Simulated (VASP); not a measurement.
# BP (F-43m) in VASP: notebook

BP is run at these levels: r2SCAN; tasks: single point.

All numbers are computed with VASP 6.6.1; they aren't measurements. Logs are shortened: lines on timing, memory, paths and dates and some standing lists are left out, and cuts for length are marked.

## (1) The cell of the first run

The structure is cubic, space group F-43m (No. 216). Conventional cell: a = 4.139 Å, b = 4.139 Å, c = 4.139 Å, α = 90.00°, β = 90.00°, γ = 90.00°. B (site symmetry -43m) has 4 P at 1.79 Å within 2.4 Å. P (site symmetry -43m) has 4 B at 1.79 Å within 2.4 Å.

## (2) Single point, r2SCAN (8.86 Å³/atom)

Contents of POSCAR:

```
BP
1.0
    0.0000000000      2.0692763451      2.0692763451
    2.0692763451      0.0000000000      2.0692763451
    2.0692763451      2.0692763451      0.0000000000
B P
1 1
Direct
    0.0000000000      0.0000000000      0.0000000000
    0.2500000000      0.2500000000      0.2500000000
```

Contents of INCAR.step1:

```
PREC = Accurate
ENCUT = 550
ISMEAR = 0
SIGMA = 0.01
LREAL = F
LASPH = T
NELM = 120
NBANDS = 11
GGA = PE
ALGO = Normal
EDIFF = 1E-5
LWAVE = T
LCHARG = F
GGA_COMPAT = F
```

Contents of INCAR.step2:

```
PREC = Accurate
ENCUT = 550
EDIFF = 1E-6
ISMEAR = 0
SIGMA = 0.01
LREAL = F
LASPH = T
NELM = 120
ALGO = Normal
ISIF = 2
LWAVE = F
LCHARG = F
METAGGA = R2SCAN
LMIXTAU = T
NBANDS = 11
ISTART = 1
GGA_COMPAT = F
```

Contents of KPOINTS:

```
regular mesh
0
Gamma
  10 10 10
```

Potentials or basis: VASP PAW PBE potentials, release 64 (B, P).

The run is started by

```console
cat potpaw_PBE.64/B/POTCAR potpaw_PBE.64/P/POTCAR > POTCAR
cp INCAR.step1 INCAR
mpirun -np 1 vasp_std > vasp.out
cp INCAR.step2 INCAR
mpirun -np 1 vasp_std > vasp.out
```

OUTCAR:

```text
PREC = Accurate
   ENCUT = 550
   EDIFF = 1E-6
   ISMEAR = 0
   LREAL = F
   LASPH = T
   NELM = 120
   ISIF = 2
   METAGGA = R2SCAN
   ISTART = 1

 ion  position               nearest neighbor table
   1  0.000  0.000  0.000-   2 1.79   2 1.79   2 1.79   2 1.79
   2  0.250  0.250  0.250-   1 1.79   1 1.79   1 1.79   1 1.79

  LATTYP: Found a face centered cubic cell.
 ALAT       =     4.1385526902

  Lattice vectors:

 A1 = (   0.0000000000,   2.0692763451,   2.0692763451)
 A2 = (   2.0692763451,   0.0000000000,   2.0692763451)
 A3 = (   2.0692763451,   2.0692763451,   0.0000000000)

Analysis of symmetry for initial positions (statically):
=====================================================================
 Subroutine PRICEL returns:
 Original cell was already a primitive cell.

 Routine SETGRP: Setting up the symmetry group for a
 face centered cubic supercell.

 Subroutine GETGRP returns: Found 24 space group operations
 (whereof 24 operations were pure point group operations)
 out of a pool of 48 trial point group operations.

The static configuration has the point symmetry T_d .

Analysis of symmetry for dynamics (positions and initial velocities):
=====================================================================
 Subroutine PRICEL returns:
 Original cell was already a primitive cell.

 Routine SETGRP: Setting up the symmetry group for a
 face centered cubic supercell.

 Subroutine GETGRP returns: Found 24 space group operations
 (whereof 24 operations were pure point group operations)
 out of a pool of 48 trial point group operations.

The dynamic configuration has the point symmetry T_d .

 Subroutine INISYM returns: Found 24 space group operations
 (whereof 24 operations are pure point group operations),
 and found     1 'primitive' translations

----------------------------------------------------------------------------------------

                                     Primitive cell

  volume of cell :      17.7209

  direct lattice vectors                    reciprocal lattice vectors
     0.000000000  2.069276345  2.069276345    -0.241630366  0.241630366  0.241630366
     2.069276345  0.000000000  2.069276345     0.241630366 -0.241630366  0.241630366
     2.069276345  2.069276345  0.000000000     0.241630366  0.241630366 -0.241630366

  length of vectors
     2.926398672  2.926398672  2.926398672     0.418516070  0.418516070  0.418516070

  position of ions in fractional coordinates (direct lattice)
     0.000000000  0.000000000  0.000000000
     0.250000000  0.250000000  0.250000000

  ion indices of the primitive-cell ions
   primitive index   ion index
                 1           1
                 2           2

----------------------------------------------------------------------------------------

 KPOINTS: regular mesh

Automatic generation of k-mesh.
 Grid dimensions read from file:
 generate k-points for:   10   10   10

 Generating k-lattice:

  Cartesian coordinates                     Fractional coordinates (reciprocal lattice)
    -0.024163037  0.024163037  0.024163037     0.100000000  0.000000000  0.000000000
     0.024163037 -0.024163037  0.024163037     0.000000000  0.100000000  0.000000000
     0.024163037  0.024163037 -0.024163037     0.000000000  0.000000000  0.100000000

  Length of vectors
     0.041851607  0.041851607  0.041851607

  Shift w.r.t. Gamma in fractional coordinates (k-lattice)
     0.000000000  0.000000000  0.000000000

 Subroutine IBZKPT returns following result:
 ===========================================

 Found     47 irreducible k-points:

 Following reciprocal coordinates:
            Coordinates               Weight
  0.000000  0.000000  0.000000      1.000000
  0.100000  0.000000  0.000000      8.000000
  0.200000  0.000000  0.000000      8.000000
  0.300000  0.000000  0.000000      8.000000
  0.400000  0.000000  0.000000      8.000000
  0.500000  0.000000  0.000000      4.000000
[... 16 lines left out ...]
  0.300000  0.300000  0.000000      6.000000
  0.400000  0.300000  0.000000     24.000000
 [... further k-points ...]
   k-points           NKPTS =     47   k-points in BZ     NKDIM =     47   number of bands    NBANDS=     11
   number of dos      NEDOS =    301   number of ions     NIONS =      2
   total plane-waves  NPLWV =  13824
   dimension x,y,z NGX =    24 NGY =   24 NGZ =   24
   dimension x,y,z NGXF=    48 NGYF=   48 NGZF=   48
   ions per type =               1   1
   NGX,Y,Z   is equivalent  to a cutoff of  13.63, 13.63, 13.63 a.u.
   NGXF,Y,Z  is equivalent  to a cutoff of  27.27, 27.27, 27.27 a.u.
 SYSTEM =  unknown system
   PREC   = accura    normal or accurate (medium, high low for compatibility)
   ISTART =      1    job   : 0-new  1-cont  2-samecut
   ICHARG =      0    charge: 1-file 2-atom 10-const
   ISPIN  =      1    spin polarized calculation?
   LNONCOLLINEAR =      F non collinear calculations
   LSORBIT =      F    spin-orbit coupling
   LASPH  =      T    aspherical Exc in radial PAW
   ENCUT  =  550.0 eV  40.42 Ry    6.36 a.u.   5.60  5.60  5.60*2*pi/ulx,y,z
   NELM   =    120;   NELMIN=  2; NELMDL=  0     # of ELM steps
   EDIFF  = 0.1E-05   stopping-criterion for ELM
   LREAL  =      F    real-space projection
   EDIFFG = 0.1E-04   stopping-criterion for IOM
   NSW    =      0    number of steps for IOM
   IBRION =     -1    ionic relax: 0-MD 1-quasi-New 2-CG
   NFREE  =      0    steps in history (QN), initial steepest desc. (CG)
   ISIF   =      2    stress and relaxation
   ISYM   =      2    0-nonsym 1-usesym 2-fastsym
   POTIM  = 0.5000    time-step for ionic-motion
   TEBEG  =    0.0;   TEEND  =   0.0 temperature during run
   PSTRESS=    0.0 pullay stress
   NELECT =       8.0000    total number of electrons
   NUPDOWN=      -1.0000    fix difference up-down
   EMIN   =  10.00;   EMAX   =-10.00  energy-range for DOS
   EFERMI =   0.00;   METHOD = LEGACY
   ISMEAR =     0;   SIGMA  =   0.01  broadening in eV -4-tet -1-fermi 0-gaus
   EFERMI_NEDOS =   21; number of points for ismear=-14 and -15
   IALGO  =     38    algorithm
   IMIX   =      4    mixing-type and parameters
     AMIX     =   0.40;   BMIX     =  1.00
     AMIX_MAG =   1.60;   BMIX_MAG =  1.00
  volume/ion in A,a.u.               =       8.86        59.79
  Fermi-wavevector in a.u.,A,eV,Ry     =   1.255865  2.373241 21.459071  1.577197
  Thomas-Fermi vector in A             =   2.389601
   LORBIT       =      0    0 simple, 1 ext, 2 COOP (PROOUT), +10 PAW based schemes
   METAGGA = R2SCAN    functional components
   LHFCALC =     F    Hartree Fock is set to
   AEXX    =    0.0000 exact exchange contribution
   IVDW    =     0    specifies the selected vdW correction
   LEPSILON=     F    determine dielectric tensor
   LRPA    =     F    only Hartree local field effects (RPA)
 non-spin polarized calculation
 Gauss-broadening in eV      SIGMA  =   0.01
  energy-cutoff  :      550.00
  volume of cell :       17.72
 maximum number of plane-waves:       534
 NGX is ok and might be reduce to    24

 number of electron       7.9999999 magnetization

 Free energy of the ion-electron system (eV)
  ---------------------------------------------------
  ext. energy  EPLUGINS =         0.00000000
  ---------------------------------------------------
  free energy    TOTEN  =       -16.23836244 eV

  energy without entropy =      -16.23836244  energy(sigma->0) =      -16.23836244

 E-fermi :  11.1480     XC(G=0): -12.8004

 val. band max:       10.9716979604   @ k =   0.0000   0.0000   0.0000
 cond. band min:      11.9030000385   @ k =   0.5000   0.5000   0.0000
 fundamental gap:      0.9313020781
 Fermi energy:        11.1479845873

 k-point     1 :       0.0000    0.0000    0.0000
  band No.  band energies     occupation
      1      -8.0258      2.00000
      2      10.9717      2.00000
      3      10.9717      2.00000
      4      10.9717      2.00000
      5      15.2695      0.00000
      6      15.2695      0.00000
      7      15.2695      0.00000
      8      23.6006      0.00000
      9      24.5379      0.00000
     10      24.5379      0.00000
     11      26.0530      0.00000

 k-point     2 :       0.1000    0.0000    0.0000
  band No.  band energies     occupation
      1      -7.7916      2.00000
      2       9.3853      2.00000
      3      10.6007      2.00000
      4      10.6007      2.00000
      5      15.7974      0.00000
      6      15.7974      0.00000
      7      16.0032      0.00000
      8      23.6676      0.00000
      9      23.6676      0.00000
     10      23.7370      0.00000
     11      26.7929      0.00000

 k-point     3 :       0.2000    0.0000    0.0000
  band No.  band energies     occupation
      1      -7.0942      2.00000
      2       6.4782      2.00000
      3       9.9076      2.00000
      4       9.9076      2.00000
      5      16.6337      0.00000
      6      16.6337      0.00000
      7      16.7101      0.00000
      8      22.9685      0.00000
      9      22.9685      0.00000
     10      23.8453      0.00000
     11      27.7734      0.00000

 k-point     4 :       0.3000    0.0000    0.0000
  band No.  band energies     occupation
      1      -5.9554      2.00000
      2       3.4837      2.00000
      3       9.3127      2.00000
      4       9.3127      2.00000
      5      16.7392      0.00000
      6      16.7392      0.00000
      7      16.9628      0.00000
      8      23.5561      0.00000
      9      24.0046      0.00000
     10      24.0046      0.00000
     11      28.6169      0.00000
[... 239 lines left out ...]
 k-point    22 :      -0.2000    0.2000    0.0000
  band No.  band energies     occupation
      1      -5.5731      2.00000
      2       4.7324      2.00000
      3       5.4716      2.00000
      4       9.4719      2.00000
      5      16.4869      0.00000
      6      17.5603      0.00000
      7      19.2513      0.00000
      8      21.2612      0.00000
      9      22.1370      0.00000
     10      28.0543      0.00000
     11      31.3294      0.00000

 k-point    23 :       0.3000    0.3000    0.0000
  band No.  band energies     occupation
      1      -5.2556      2.00000
      2       5.6167      2.00000
      3       6.7387      2.00000
      4       6.7387      2.00000
      5      12.5721      0.00000
      6      15.0083      0.00000
      7      22.5144      0.00000
      8      22.5144      0.00000
      9      27.4713      0.00000
     10      29.1560      0.00000
     11      33.3311      0.00000

 k-point    24 :       0.4000    0.3000    0.0000
  band No.  band energies     occupation
      1      -4.1438      2.00000
      2       3.8521      2.00000
      3       5.6352      2.00000
      4       6.3633      2.00000
      5      12.8137      0.00000
      6      14.8542      0.00000
      7      23.0989      0.00000
      8      23.5010      0.00000
      9      28.8899      0.00000
     10      29.7506      0.00000
     11      33.8843      0.00000

 [... further k-points ...]

------------------------ aborting loop because EDIFF is reached ----------------------------------------

  FORCE on cell =-STRESS in cart. coord.  units (eV):
  Direction    XX          YY          ZZ          XY          YZ          ZX
  --------------------------------------------------------------------------------------
  -------------------------------------------------------------------------------------
  Total        8.4409307      8.4409307      8.4409307     -0.0000000     -0.0000000      0.0000000
  in kB      763.1597214    763.1597214    763.1597214     -0.0000000     -0.0000000      0.0000000
  external PRESSURE =     763.1597214 kB  Pullay stress =       0.0000000 kB

 VOLUME and BASIS-vectors are now :
 -----------------------------------------------------------------------------
  energy-cutoff  :      550.00
  volume of cell :       17.72
      direct lattice vectors                 reciprocal lattice vectors
     0.000000000  2.069276345  2.069276345    -0.241630366  0.241630366  0.241630366
     2.069276345  0.000000000  2.069276345     0.241630366 -0.241630366  0.241630366
     2.069276345  2.069276345  0.000000000     0.241630366  0.241630366 -0.241630366

 POSITION                                       TOTAL-FORCE (eV/Angst)
 -----------------------------------------------------------------------------------
      0.00000      0.00000      0.00000         0.000000     -0.000000      0.000000
      1.03464      1.03464      1.03464        -0.000000      0.000000     -0.000000
 -----------------------------------------------------------------------------------
    total drift:                               -0.000000     -0.000000     -0.000000

  FREE ENERGIE OF THE ION-ELECTRON SYSTEM (eV)
  ---------------------------------------------------
  free  energy   TOTEN  =       -16.2383624432 eV

  energy  without entropy=      -16.2383624432  energy(sigma->0) =      -16.23836244
```

Run time: 28 s. Hardware: 1 thread of Intel Xeon 8481C, shared host; peak memory 0.14 GiB.

Results:

```
Free energy            : -16.2384 eV
Pressure               : 76.3 GPa
Band gap on the k mesh : 0.93 eV (least direct gap 4.30 eV)
```

Caveat: the cell stands under pressure; the PAW data sets were made with another functional, which shifts forces and pressure a little. A k mesh can miss the band edges.

## (3) Single point, r2SCAN (12.01 Å³/atom)

This run uses another cell than the first one, of 12.01 Å³/atom.

Contents of POSCAR:

```
BP
1.0
    0.0000000000      2.2899519552      2.2899519552
    2.2899519552      0.0000000000      2.2899519552
    2.2899519552      2.2899519552      0.0000000000
B P
1 1
Direct
    0.0000000000      0.0000000000      0.0000000000
    0.2500000000      0.2500000000      0.2500000000
```

Contents of INCAR.step1:

```
  ALGO = Normal
  EDIFF = 1E-5
  ENCUT = 550
  GGA = PE
  GGA_COMPAT = F
  ISMEAR = 0
  LASPH = T
  LCHARG = F
  LREAL = F
  LWAVE = T
  NBANDS = 11
  NELM = 120
  PREC = Accurate
  SIGMA = 0.01
```

Contents of INCAR.step2:

```
  ALGO = Normal
  EDIFF = 1E-6
  ENCUT = 550
  GGA_COMPAT = F
  ISIF = 2
  ISMEAR = 0
  ISTART = 1
  LASPH = T
  LCHARG = F
  LMIXTAU = T
  LREAL = F
  LWAVE = F
  METAGGA = R2SCAN
  NBANDS = 11
  NELM = 120
  PREC = Accurate
  SIGMA = 0.01
```

Contents of KPOINTS:

```
k-points
0
Gamma
  10 10 10
```

Potentials or basis: VASP PAW PBE potentials, release 64 (B, P).

The run is started by

```console
cat potpaw_PBE.64/B/POTCAR potpaw_PBE.64/P/POTCAR > POTCAR
cp INCAR.step1 INCAR
mpirun -np 1 vasp_std > vasp.out
cp INCAR.step2 INCAR
mpirun -np 1 vasp_std > vasp.out
```

Wall time 1.7 min (1 thread of Intel Xeon 8481C, shared host); peak memory 0.16 GiB.

The run converged. Its results:

```
Free energy            : -17.3008 eV
Pressure               : -5.1 GPa
Band gap on the k mesh : 1.48 eV (least direct gap 3.60 eV)
```

Levels at points of the mesh, in eV from the valence-band top:
```tsv
k point	band 1	band 2	band 3	band 4	band 5	band 6	band 7	band 8	band 9
(0.00, 0.00, 0.00)	-16.01	0.00	0.00	0.00	3.60	3.60	3.60	7.57	12.20
(0.50, 0.00, 0.00)	-12.62	-9.30	-1.83	-1.83	3.97	5.01	5.01	10.81	15.30
(0.50, 0.50, 0.00)	-11.00	-8.98	-4.24	-4.24	1.59	1.93	12.79	12.79	16.05
```

Caveat: the cell stands under tension; the PAW data sets were made with another functional, which shifts forces and pressure a little.
